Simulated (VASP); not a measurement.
# Zn12H (a cell with a defect) in VASP: a series of runs

The runs below take Zn12H (a cell with a defect) through single point, with LDA.

Everything below comes from runs of VASP 6.6.1. Logs are shortened: lines on timing, memory, paths and dates and some standing lists are left out, and cuts for length are marked.

### Step 1. The cell of the first run

The cell holds a defect, 13 atoms: a = 5.320 Å, b = 7.980 Å, c = 4.937 Å, α = 90.00°, β = 90.00°, γ = 120.00°.

### Step 2. Single point, LDA

INCAR reads:

```
ALGO = Normal
EDIFF = 1E-7
ENCUT = 520
ISIF = 2
ISMEAR = 0
LASPH = True
LCHARG = False
LREAL = False
LWAVE = False
NBANDS = 84
NELM = 80
PREC = Accurate
SIGMA = 0.05
```

KPOINTS reads:

```
k-points
0
Gamma
  4 3 3
```

POSCAR reads:

```
Zn12H
1.0
    5.3200000000      0.0000000000      0.0000000000
   -3.9900000000      6.9108830000      0.0000000000
    0.0000000000      0.0000000000      4.9369600000
Zn H
12 1
Direct
   -0.0172085436      0.0162106637      0.0257848960
    0.1580578942      0.2241017537      0.5296516480
   -0.0110648564      0.3487989885      0.0054229728
    0.1657566781      0.5629693051      0.5360734136
   -0.0231001315      0.6737126066     -0.0114068172
    0.1281240631      0.8746844651      0.4494630299
    0.4849712828      0.0130785024      0.0157833971
    0.6824247664      0.2516277587      0.4635889292
    0.4822327792      0.3474304224      0.0080677178
    0.6476054597      0.5520837207      0.5125619815
    0.4820348011      0.6784143213      0.0421370641
    0.6745801428      0.8834128721      0.5576611923
    0.4792186310      0.0151005306      0.6192347112
```

Potentials or basis: VASP PAW LDA potentials, release 64 (Zn, H).

The run is started by

```bash
> cat potpaw_LDA.64/Zn/POTCAR potpaw_LDA.64/H/POTCAR > POTCAR
> mpirun -np 1 vasp_std > vasp.out
```

OUTCAR:

```text
EDIFF = 1E-7
   ENCUT = 520
   ISIF = 2
   ISMEAR = 0
   LASPH = True
   LREAL = False
   NELM = 80
   PREC = Accurate

 ion  position               nearest neighbor table
   1  0.983  0.016  0.026-   7 2.64   3 2.64   9 2.65   6 2.67  11 2.68   7 2.68  12 2.72   5 2.72
                             2 2.84   2 2.87  12 2.99
   2  0.158  0.224  0.530-  10 2.61  12 2.65   8 2.67   4 2.68   8 2.71   6 2.74   9 2.80   1 2.84
                             3 2.87   1 2.87   9 2.98
   3  0.989  0.349  0.005-   5 2.63   9 2.63  11 2.63   1 2.64   8 2.67   7 2.68   9 2.69   4 2.75
                             2 2.87   4 3.01   8 3.03
   4  0.166  0.563  0.536-   8 2.55  10 2.61   6 2.63  12 2.64   2 2.68  10 2.72   3 2.75   5 2.77
                            11 2.84  11 2.89   3 3.01
   5  0.977  0.674  0.989-   9 2.62   3 2.63  11 2.66   6 2.67  11 2.68   7 2.71   1 2.72   4 2.77
                            10 2.80  10 3.00   6 3.00
   6  0.128  0.875  0.449-  13 1.83  12 2.51  10 2.58   4 2.63   5 2.67   1 2.67   7 2.70   2 2.74
                            12 2.92   8 2.98   5 3.00
   7  0.485  0.013  0.016-  13 1.96   1 2.64  11 2.67   9 2.68   3 2.68   1 2.68   6 2.70   5 2.71
                             8 2.76  12 2.87
   8  0.682  0.252  0.464-  13 1.81  10 2.51   4 2.55   3 2.67   2 2.67   2 2.71   9 2.76   7 2.76
                            12 2.95   6 2.98   3 3.03
   9  0.482  0.347  0.008-   5 2.62   3 2.63  11 2.65   1 2.65   7 2.68   3 2.69   8 2.76   2 2.80
                            10 2.83  10 2.86   2 2.98
  10  0.648  0.552  0.513-   8 2.51   6 2.58  12 2.58   4 2.61   2 2.61   4 2.72   5 2.80   9 2.83
                            11 2.84   9 2.86   5 3.00
  11  0.482  0.678  0.042-   3 2.63   9 2.65   5 2.66   7 2.67   1 2.68   5 2.68  12 2.79  10 2.84
                             4 2.84   4 2.89  12 2.92
  12  0.675  0.883  0.558-  13 1.84   6 2.51  10 2.58   4 2.64   2 2.65   1 2.72  11 2.79   7 2.87
                            11 2.92   6 2.92   8 2.95   1 2.99
  13  0.479  0.015  0.619-   8 1.81   6 1.83  12 1.84   7 1.96

  LATTYP: Found a simple monoclinic cell.
 ALAT       =     5.3200000000
 B/A-ratio  =     0.9280000000
 C/A-ratio  =     1.3228757068
 COS(beta)  =    -0.1889822292

  Lattice vectors:

 A1 = (   5.3200000000,   0.0000000000,   0.0000000000)
 A2 = (   0.0000000000,   0.0000000000,   4.9369600000)
 A3 = (  -1.3300000000,  -6.9108830000,   0.0000000000)

Analysis of symmetry for initial positions (statically):
=====================================================================
 Subroutine PRICEL returns:
 Original cell was already a primitive cell.

 Routine SETGRP: Setting up the symmetry group for a
 simple monoclinic supercell.

 Subroutine GETGRP returns: Found  1 space group operations
 (whereof  1 operations were pure point group operations)
 out of a pool of  4 trial point group operations.

The static configuration has the point symmetry C_1 .

Analysis of symmetry for dynamics (positions and initial velocities):
=====================================================================
 Subroutine PRICEL returns:
 Original cell was already a primitive cell.

 Routine SETGRP: Setting up the symmetry group for a
 simple monoclinic supercell.

 Subroutine GETGRP returns: Found  1 space group operations
 (whereof  1 operations were pure point group operations)
 out of a pool of  4 trial point group operations.

The dynamic configuration has the point symmetry C_1 .

 Subroutine INISYM returns: Found  1 space group operations
 (whereof  1 operations are pure point group operations),
 and found     1 'primitive' translations

----------------------------------------------------------------------------------------

                                     Primitive cell

  volume of cell :     181.5118

  direct lattice vectors                    reciprocal lattice vectors
     5.320000000  0.000000000  0.000000000     0.187969925  0.108524482  0.000000000
    -3.990000000  6.910883000  0.000000000     0.000000000  0.144699310  0.000000000
     0.000000000  0.000000000  4.936960000     0.000000000  0.000000000  0.202553798

  length of vectors
     5.320000000  7.980000241  4.936960000     0.217048971  0.144699310  0.202553798

  position of ions in fractional coordinates (direct lattice)
     0.982791456  0.016210664  0.025784896
     0.158057894  0.224101754  0.529651648
     0.988935144  0.348798989  0.005422973
     0.165756678  0.562969305  0.536073414
     0.976899868  0.673712607  0.988593183
     0.128124063  0.874684465  0.449463030
     0.484971283  0.013078502  0.015783397
     0.682424766  0.251627759  0.463588929
     0.482232779  0.347430422  0.008067718
     0.647605460  0.552083721  0.512561981
     0.482034801  0.678414321  0.042137064
     0.674580143  0.883412872  0.557661192
     0.479218631  0.015100531  0.619234711

  ion indices of the primitive-cell ions
   primitive index   ion index
                 1           1
                 2           2
                 3           3
                 4           4
                 5           5
                 6           6
                 7           7
                 8           8
                 9           9
                10          10
                11          11
                12          12
                13          13

----------------------------------------------------------------------------------------

 KPOINTS: k-points

Automatic generation of k-mesh.
 Grid dimensions read from file:
 generate k-points for:    4    3    3

 Generating k-lattice:

  Cartesian coordinates                     Fractional coordinates (reciprocal lattice)
     0.046992481  0.027131121  0.000000000     0.250000000  0.000000000  0.000000000
     0.000000000  0.048233103  0.000000000     0.000000000  0.333333333  0.000000000
     0.000000000  0.000000000  0.067517933     0.000000000  0.000000000  0.333333333

  Length of vectors
     0.054262243  0.048233103  0.067517933

  Shift w.r.t. Gamma in fractional coordinates (k-lattice)
     0.000000000  0.000000000  0.000000000

 Subroutine IBZKPT returns following result:
 ===========================================

 Found     19 irreducible k-points:

 Following reciprocal coordinates:
            Coordinates               Weight
  0.000000  0.000000  0.000000      1.000000
  0.250000  0.000000  0.000000      2.000000
  0.500000  0.000000  0.000000      1.000000
  0.000000  0.333333  0.000000      2.000000
  0.250000  0.333333  0.000000      2.000000
  0.500000  0.333333  0.000000      2.000000
[... 11 lines left out ...]
 -0.250000  0.333333  0.333333      2.000000
  0.250000 -0.333333  0.333333      2.000000
   k-points           NKPTS =     19   k-points in BZ     NKDIM =     19   number of bands    NBANDS=     84
   number of dos      NEDOS =    301   number of ions     NIONS =     13
   total plane-waves  NPLWV =  96000
   dimension x,y,z NGX =    40 NGY =   60 NGZ =   40
   dimension x,y,z NGXF=    80 NGYF=  120 NGZF=   80
   ions per type =              12   1
   NGX,Y,Z   is equivalent  to a cutoff of  12.50, 12.50, 13.47 a.u.
   NGXF,Y,Z  is equivalent  to a cutoff of  25.00, 25.00, 26.94 a.u.
 SYSTEM =  unknown system
   PREC   = accura    normal or accurate (medium, high low for compatibility)
   ISTART =      0    job   : 0-new  1-cont  2-samecut
   ICHARG =      2    charge: 1-file 2-atom 10-const
   ISPIN  =      1    spin polarized calculation?
   LNONCOLLINEAR =      F non collinear calculations
   LSORBIT =      F    spin-orbit coupling
   LASPH  =      T    aspherical Exc in radial PAW
   ENCUT  =  520.0 eV  38.22 Ry    6.18 a.u.   9.89 14.84  9.18*2*pi/ulx,y,z
   NELM   =     80;   NELMIN=  2; NELMDL= -5     # of ELM steps
   EDIFF  = 0.1E-06   stopping-criterion for ELM
   LREAL  =      F    real-space projection
   EDIFFG = 0.1E-05   stopping-criterion for IOM
   NSW    =      0    number of steps for IOM
   IBRION =     -1    ionic relax: 0-MD 1-quasi-New 2-CG
   NFREE  =      0    steps in history (QN), initial steepest desc. (CG)
   ISIF   =      2    stress and relaxation
   ISYM   =      2    0-nonsym 1-usesym 2-fastsym
   POTIM  = 0.5000    time-step for ionic-motion
   TEBEG  =    0.0;   TEEND  =   0.0 temperature during run
   PSTRESS=    0.0 pullay stress
   NELECT =     145.0000    total number of electrons
   NUPDOWN=      -1.0000    fix difference up-down
   EMIN   =  10.00;   EMAX   =-10.00  energy-range for DOS
   EFERMI =   0.00;   METHOD = LEGACY
   ISMEAR =     0;   SIGMA  =   0.05  broadening in eV -4-tet -1-fermi 0-gaus
   EFERMI_NEDOS =   21; number of points for ismear=-14 and -15
   IALGO  =     38    algorithm
   IMIX   =      4    mixing-type and parameters
     AMIX     =   0.40;   BMIX     =  1.00
     AMIX_MAG =   1.60;   BMIX_MAG =  1.00
  volume/ion in A,a.u.               =      13.96        94.22
  Fermi-wavevector in a.u.,A,eV,Ry     =   1.519017  2.870525 31.394246  2.307412
  Thomas-Fermi vector in A             =   2.628059
   LORBIT       =      0    0 simple, 1 ext, 2 COOP (PROOUT), +10 PAW based schemes
   GGA     = CA    functional components
   LHFCALC =     F    Hartree Fock is set to
   AEXX    =    0.0000 exact exchange contribution
   IVDW    =     0    specifies the selected vdW correction
   LEPSILON=     F    determine dielectric tensor
   LRPA    =     F    only Hartree local field effects (RPA)
 non-spin polarized calculation
 Gauss-broadening in eV      SIGMA  =   0.05
  energy-cutoff  :      520.00
  volume of cell :      181.51
 maximum number of plane-waves:      4902
   NGX = 19   NGY = 29   NGZ = 19

 number of electron     145.0000013 magnetization

 Free energy of the ion-electron system (eV)
  ---------------------------------------------------
  ext. energy  EPLUGINS =         0.00000000
  ---------------------------------------------------
  free energy    TOTEN  =       -24.91970904 eV

  energy without entropy =      -24.91677340  energy(sigma->0) =      -24.91824122

 E-fermi :   3.1431     XC(G=0): -11.9736

 val. band max:        3.1362125847   @ k =   0.5000   0.0000   0.0000
 cond. band min:       3.1712383156   @ k =  -0.2500  -0.0000   0.3333
 fundamental gap:      0.0350257309
 Fermi energy:         3.1431364074

 k-point     1 :       0.0000    0.0000    0.0000
  band No.  band energies     occupation
      1      -7.8518      2.00000
      2      -6.1274      2.00000
      3      -5.6620      2.00000
      4      -5.5382      2.00000
      5      -5.4597      2.00000
      6      -5.4564      2.00000
[... 76 lines left out ...]
     83       6.4990      0.00000
     84       6.8058      0.00000

 k-point     2 :       0.2500    0.0000    0.0000
  band No.  band energies     occupation
      1      -7.4496      2.00000
      2      -6.1124      2.00000
      3      -5.5494      2.00000
      4      -5.5157      2.00000
      5      -5.4865      2.00000
      6      -5.4231      2.00000
[... 1468 lines left out ...]
     83       8.6866      0.00000
     84       8.9149      0.00000

 k-point    19 :       0.2500   -0.3333    0.3333
  band No.  band energies     occupation
      1      -6.9567      2.00000
      2      -5.9769      2.00000
      3      -5.5830      2.00000
      4      -5.4514      2.00000
      5      -5.3885      2.00000
      6      -5.3675      2.00000
[... 76 lines left out ...]
     83       8.6908      0.00000
     84       8.9070      0.00000

------------------------ aborting loop because EDIFF is reached ----------------------------------------

  FORCE on cell =-STRESS in cart. coord.  units (eV):
  Direction    XX          YY          ZZ          XY          YZ          ZX
  --------------------------------------------------------------------------------------
  -------------------------------------------------------------------------------------
  Total       -4.5848922     -8.8935834     -4.4404140     -2.0066936     -0.0409321     -0.0300965
  in kB      -40.4701607    -78.5023363    -39.1948730    -17.7127859     -0.3613011     -0.2656571
  external PRESSURE =     -52.7224567 kB  Pullay stress =       0.0000000 kB

 VOLUME and BASIS-vectors are now :
 -----------------------------------------------------------------------------
  energy-cutoff  :      520.00
  volume of cell :      181.51
      direct lattice vectors                 reciprocal lattice vectors
     5.320000000  0.000000000  0.000000000     0.187969925  0.108524482  0.000000000
    -3.990000000  6.910883000  0.000000000     0.000000000  0.144699310  0.000000000
     0.000000000  0.000000000  4.936960000     0.000000000  0.000000000  0.202553798

 POSITION                                       TOTAL-FORCE (eV/Angst)
 -----------------------------------------------------------------------------------
      5.16377      0.11203      0.12730         0.003387      0.017785      0.000811
     -0.05330      1.54874      2.61487        -0.001639      0.001669      0.001738
      3.86943      2.41051      0.02677         0.009226     -0.015970     -0.002710
     -1.36442      3.89062      2.64657        -0.004763      0.005238     -0.001822
      2.50899      4.65595      4.88064         0.001088      0.004286     -0.001886
     -2.80837      6.04484      2.21898        -0.005001     -0.007591      0.009029
      2.52786      0.09038      0.07792        -0.000174      0.006435      0.025411
      2.62651      1.73897      2.28872         0.002750     -0.005580      0.014111
      1.17923      2.40105      0.03983         0.000573     -0.014586     -0.011345
      1.24245      3.81539      2.53050        -0.000233      0.006381      0.005767
     -0.14245      4.68844      0.20803        -0.004504     -0.000997     -0.007136
      0.06395      6.10516      2.75315         0.009569     -0.006805     -0.014399
      2.48919      0.10436      3.05714        -0.010281      0.009736     -0.017567
 -----------------------------------------------------------------------------------
    total drift:                                0.000276      0.000060     -0.001738

  FREE ENERGIE OF THE ION-ELECTRON SYSTEM (eV)
  ---------------------------------------------------
  free  energy   TOTEN  =       -24.9197090390 eV

  energy  without entropy=      -24.9167734047  energy(sigma->0) =      -24.91824122
```

Wall time 2.9 min (1 thread of Intel Xeon 6975P-C (Granite Rapids), shared host); peak memory 0.35 GiB.

Results:

```yaml
Free_energy: -24.9197 eV
Pressure: -5.3 GPa
Largest_force: 0.026 eV/Å
Band_gap_on_the_k_mesh: zero (an odd number of electrons rules out a gap without spin polarisation)
```

Forces on the atoms (eV/Å):
```
Zn   0.003  0.018  0.001
Zn  -0.002  0.002  0.002
Zn   0.009 -0.016 -0.003
Zn  -0.005  0.005 -0.002
Zn   0.001  0.004 -0.002
Zn  -0.005 -0.008  0.009
Zn   0.000  0.006  0.025
Zn   0.003 -0.006  0.014
Zn   0.001 -0.015 -0.011
Zn   0.000  0.006  0.006
Zn  -0.005 -0.001 -0.007
Zn   0.010 -0.007 -0.014
H   -0.010  0.010 -0.018
```

Caveat: the k points lie up to 0.42 Å⁻¹ apart, too coarse for converged energies and pressures of a metal.

### Step 3. Single point, LDA

INCAR reads:

```
SYSTEM = Zn12H
ALGO     = Normal         ! electronic algorithm
EDIFF    = 1E-6           ! SCF threshold, eV
ENCUT    = 520            ! plane-wave cutoff, eV
ISIF     = 2              ! what is computed and relaxed
ISMEAR   = 0              ! smearing method
LASPH    = .TRUE.         ! aspherical terms in the spheres
LCHARG   = .TRUE.         ! write CHGCAR
LELF     = .TRUE.         ! ELF
LREAL    = .FALSE.        ! projectors in reciprocal space
LVHAR    = .TRUE.       
LWAVE    = .FALSE.        ! write WAVECAR
NBANDS   = 84             ! bands
NELM     = 100            ! most SCF steps
PREC     = Accurate       ! precision mode
SIGMA    = 0.05           ! smearing width, eV
```

KPOINTS reads:

```
k-points
0
G
  4 3 3
  0 0 0
```

POSCAR reads:

```
Zn12H
1.0
    5.3200000000      0.0000000000      0.0000000000
   -3.9900000000      6.9108830000      0.0000000000
    0.0000000000      0.0000000000      4.9369600000
Zn H
12 1
Direct
   -0.0143859252      0.0089613730      0.0127260500
    0.1491009182      0.2225002218      0.5161743259
   -0.0001758848      0.3447542087      0.0068795372
    0.1630990955      0.5604441574      0.5261703558
   -0.0149072514      0.6687900808     -0.0135668509
    0.1442174436      0.8766829072      0.4697259042
    0.4910917691     -0.0008012001      0.0458213151
    0.6741589639      0.2365563127      0.4633454596
    0.4865864526      0.3461939668      0.0339119620
    0.6501771916      0.5484613182      0.5248300574
    0.4935098810      0.6754575356      0.0022773124
    0.6690943292      0.8828170004      0.5108457431
    0.4385410234      0.0710749987      0.7179847518
```

Potentials or basis: VASP PAW LDA potentials, release 64 (Zn, H).

The run is started by

```bash
> cat potpaw_LDA.64/Zn/POTCAR potpaw_LDA.64/H/POTCAR > POTCAR
> mpirun -np 1 vasp_std > vasp.out
```

Wall time 2.5 min (1 thread of Intel Xeon 6975P-C (Granite Rapids), shared host); peak memory 0.34 GiB.

Results (log left out):

| Property | Result |
| --- | --- |
| Free energy | -24.8128 eV |
| Pressure | -5.5 GPa |
| Largest force | 0.174 eV/Å |
| Band gap on the k mesh | zero (an odd number of electrons rules out a gap without spin polarisation) |

Forces on the atoms (eV/Å):
```
Zn   0.000  0.015  0.018
Zn   0.006  0.012  0.039
Zn  -0.024  0.002 -0.007
Zn   0.005  0.016 -0.001
Zn  -0.011  0.008  0.019
Zn   0.009  0.015  0.025
Zn  -0.012  0.022  0.001
Zn   0.005  0.027 -0.002
Zn  -0.014 -0.004  0.001
Zn   0.006  0.002  0.018
Zn  -0.012  0.011  0.007
Zn   0.016  0.008 -0.009
H    0.025 -0.133 -0.110
```

Stress tensor (GPa, compression positive):
```
-3.09 -1.06 -0.50
-1.06 -9.15  0.32
-0.50  0.32 -4.18
```

Levels at points of the mesh, in eV from the Fermi level:
```csv
k point,band 69,band 70,band 71,band 72,band 73,band 74,band 75,band 76
"(0.00, 0.00, 0.00)",-2.54,-1.07,-1.01,-0.61,0.10,0.25,0.51,1.23
"(0.50, 0.00, 0.00)",-2.07,-1.50,-1.43,-1.36,-0.78,-0.58,-0.27,0.18
```

Caveat: the k points lie up to 0.42 Å⁻¹ apart, too coarse for converged energies and pressures of a metal.

The gap in the log of VASP goes by the Fermi energy; the results here count the filled bands.